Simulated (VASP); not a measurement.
Write the native input for VASP 6.6.1 that does the following.

| Quantity | Value |
| --- | --- |
| Task | single point |
| Functional | r2SCAN |
| Potentials or basis | VASP PAW PBE potentials, release 64 (Be) |
| Cutoff | 660 eV |
| k mesh | 15 × 15 × 15 |
| Occupations | fermi-dirac, width 0.05 eV |
| Spin | no spin polarisation |
| Dipole correction | no |
| Further INCAR settings | ALGO = Normal; EDIFF = 1e-06; NBANDS = 7 |

The system is Be.

```
Be
1.0
     2.17295    0.00000    0.00000
     0.00000    2.17295    0.00000
     0.00000    0.00000    2.17295
Be
1
Direct
  0.00000 0.00000 0.00000
```

One way to write it, as run:

POSCAR

```
Be
1.0
    2.1729507032      0.0000000000      0.0000000000
    0.0000000000      2.1729507032      0.0000000000
    0.0000000000      0.0000000000      2.1729507032
Be
1
Direct
    0.0000000000      0.0000000000      0.0000000000
```

INCAR.step1

```
PREC     = Accurate       # precision mode
ENCUT    = 660            # plane-wave cutoff, eV
ISMEAR   = -1             # smearing method
SIGMA    = 0.05           # smearing width, eV
LREAL    = F              # projectors in reciprocal space
LASPH    = T              # aspherical terms in the spheres
NELM     = 120            # most SCF steps
NBANDS   = 7              # bands
GGA      = PE             # functional
ALGO     = Normal         # electronic algorithm
EDIFF    = 1E-5           # SCF threshold, eV
LWAVE    = T              # write WAVECAR
LCHARG   = F              # write CHGCAR
GGA_COMPAT= F
```

INCAR.step2

```
PREC     = Accurate       # precision mode
ENCUT    = 660            # plane-wave cutoff, eV
EDIFF    = 1E-6           # SCF threshold, eV
ISMEAR   = -1             # smearing method
SIGMA    = 0.05           # smearing width, eV
LREAL    = F              # projectors in reciprocal space
LASPH    = T              # aspherical terms in the spheres
NELM     = 120            # most SCF steps
ALGO     = Normal         # electronic algorithm
ISIF     = 2              # what is computed and relaxed
LWAVE    = F              # write WAVECAR
LCHARG   = F              # write CHGCAR
METAGGA  = R2SCAN         # meta-GGA
LMIXTAU  = T            
NBANDS   = 7              # bands
ISTART   = 1            
GGA_COMPAT= F
```

KPOINTS

```
regular mesh
0
Gamma
  15 15 15
```

Potentials or basis: VASP PAW PBE potentials, release 64 (Be).

Run with:

```bash
$ cat potpaw_PBE.64/Be/POTCAR > POTCAR
$ cp INCAR.step1 INCAR
$ mpirun -np 1 vasp_std > vasp.out
$ cp INCAR.step2 INCAR
$ mpirun -np 1 vasp_std > vasp.out
```

It gave:

The pressure is -0.2 GPa. The band gap on the k mesh is zero (band 1 reaches 10.31 eV, above the bottom of band 2 at 3.20 eV).

Caveat: the PAW data sets were made with another functional, which shifts forces and pressure a little.

Run time: 31 s on 1 thread of Intel(R) Xeon(R) Platinum 8259CL CPU @ 2.50GHz (Skylake/Cascade Lake) (shared host), peak memory 0.12 GiB.
